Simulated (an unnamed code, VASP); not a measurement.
# One calculation of BeBCl2, two programs

```
Be B Cl
1.0
     3.21253    0.00000    0.00000
    -1.60626    2.78213    0.00000
     0.00000    0.00000   14.93036
Be B Cl
2 2 4
Direct
  0.33333 0.66667 0.89051
  0.66667 0.33333 0.10949
  0.66667 0.33333 0.39015
  0.33333 0.66667 0.60985
  0.66667 0.33333 0.81887
  0.00000 0.00000 0.00000
  0.33333 0.66667 0.18113
  0.00000 0.00000 0.50000
```

Alike in both runs: functional PBE; k mesh 12 × 12 × 4; occupations gaussian, width 0.1 eV; no spin polarisation.

The unnamed code relaxed the structure, and its values are those at the end. VASP's run is a single point on that final structure, the one shown.

|  | VASP | unnamed code |
| --- | --- | --- |
| version | VASP 6.6.1 | unnamed code |
| potentials or method | VASP PAW PBE potentials, release 64 (Be, B, Cl) | scalar-relativistic, plane waves, PAW |
| plane-wave cutoff (eV) | 520 | 420 |
| valence electrons in the cell | 38 | 38 |

```tsv
	VASP	unnamed code	unnamed code less VASP
gap on the k mesh at the Fermi level (eV)	none	none	-
pressure (GPa)	0.0	0.0	+0.02
rms of the force components (eV/Å)	0.005	0.003	-0.0020
```

A gap of «none» marks a metal or a gap that the smearing closes.

Time and hardware:

|  | unnamed code | VASP |
| --- | --- | --- |
| wall time | 57 s | not given |
| run on | 1 thread | 1 core |
| processor | Intel Xeon at 2.7 GHz | virtual AMD Turin |
| launch command | `dft run input.yaml --threads 1 --pin off --max-ram 2560MiB --backend cpu --events-out ev --progress --plain --runs-dir out` | `mpirun -np 1 vasp_std > vasp.out` |

Each time is that of a single run on a shared host, so it is rough. The unnamed code's time covers its whole relaxation, of 4 steps. The unnamed code was a development build.
